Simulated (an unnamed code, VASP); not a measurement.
K2BePd2 in VASP and in the unnamed code

```
K Be Pd
1.0
    -1.85267    1.85267   10.40675
     1.85267   -1.85267   10.40675
     1.85267    1.85267  -10.40675
K Be Pd
2 1 2
Direct
  0.61747 0.61747 0.00000
  0.38253 0.38253 0.00000
  0.00000 0.00000 0.00000
  0.25000 0.75000 0.50000
  0.75000 0.25000 0.50000
```

Alike in both runs: functional PBE; k mesh 6 × 6 × 6; occupations gaussian, width 0.1 eV; no spin polarisation.

The unnamed code relaxed the structure, and its values are those at the end. VASP's run is a single point on that final structure, the one shown.

|  | VASP | unnamed code |
| --- | --- | --- |
| version | VASP 6.6.1 | unnamed code |
| potentials or method | VASP PAW PBE potentials, release 64 (K_sv, Be, Pd) | scalar-relativistic, plane waves, PAW |
| plane-wave cutoff (eV) | 520 | 420 |
| valence electrons in the cell | 40 | 56 |

```tsv
	VASP	unnamed code	unnamed code less VASP
gap on the k mesh at the Fermi level (eV)	none	none	-
pressure (GPa)	0.0	0.0	+0.03
```

A gap of «none» marks a metal or a gap that the smearing closes. The functional is the same, so the differences come from potentials, cutoffs and numerics. VASP's potentials hold 40 valence electrons a cell and the unnamed code's 56, so a difference there can come from the potentials and not from the codes.

The k mesh is coarse, so the values compare programs but aren't converged.

Time and hardware:

|  | VASP | unnamed code |
| --- | --- | --- |
| wall time | not given | 62 s |
| run on | 1 core | 1 thread |
| processor | Intel Xeon 6975P-C (Granite Rapids) | AMD EPYC 9R45 (Zen 5) |
| launch command | `mpirun -np 1 vasp_std > vasp.out` | `dft run input.yaml --threads 1 --pin off --max-ram 2560MiB --backend cpu --events-out ev --progress --plain --runs-dir out` |

Each run was timed once on a host shared with other jobs, which can slow it. The unnamed code's time covers its whole relaxation, of 28 steps. The unnamed code was a development build.
